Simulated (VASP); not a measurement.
Wanted: the native input for a VASP 6.6.1 run.

```
Task                   : single point
Functional             : PBE
Potentials or basis    : VASP PAW PBE potentials, release 64 (Al, In_d, B, As)
Cutoff                 : 500 eV
k mesh                 : 5 × 5 × 2
Occupations            : gaussian, width 0.2 eV
Spin                   : no spin polarisation
Dipole correction      : no
Further INCAR settings : ALGO = Normal; EDIFF = 1e-06; NBANDS = 29
```

The structure of AlIn2B2As lies in POSCAR:

```
AlIn2B2As
1.0
    4.0220878715     -0.0000000031      0.0000000000
   -2.0110439331      3.4832302745      0.0000000000
    0.0000000000      0.0000000000      8.4762235826
Al In B As
1 2 2 1
Direct
    0.0000000000      0.0000000000      0.5000000000
    0.3333333333      0.6666666667      0.2816405617
    0.6666666667      0.3333333333      0.7183594383
    0.0000000000      0.0000000000      0.7661003454
    0.0000000000      0.0000000000      0.2338996546
    0.0000000000      0.0000000000      0.0000000000
```

The cell was generated, and may not be a known phase.

One way to write it, as run:

INCAR

```
PREC = Accurate ; ENCUT = 500
EDIFF = 1E-6 ; ISMEAR = 0
SIGMA = 0.2 ; LREAL = F
LASPH = T ; NELM = 120
ALGO = Normal ; ISIF = 2
LWAVE = F ; LCHARG = T
GGA = PE ; LELF = T
LVHAR = T ; NBANDS = 29
GGA_COMPAT = F
```

KPOINTS

```
Automatic mesh
0
Gamma
  5 5 2
```

Potentials or basis: VASP PAW PBE potentials, release 64 (Al, In_d, B, As).

Run with:

```bash
$ cat potpaw_PBE.64/Al/POTCAR potpaw_PBE.64/In_d/POTCAR potpaw_PBE.64/B/POTCAR potpaw_PBE.64/As/POTCAR > POTCAR
$ mpirun -np 1 vasp_std > vasp.out
```

It gave:

```
Pressure               : 0.1 GPa
Largest force          : 0.037 eV/Å
Band gap on the k mesh : zero (bands 20 and 21 overlap by 1.41 eV)
```

Caveat: the k points lie up to 0.37 Å⁻¹ apart, too coarse for converged energies and pressures of a metal; spin-orbit coupling is left out, which moves the levels of the heavy elements.

It used 41 s of CPU time on 1 thread of Intel Xeon 8481C (shared host).
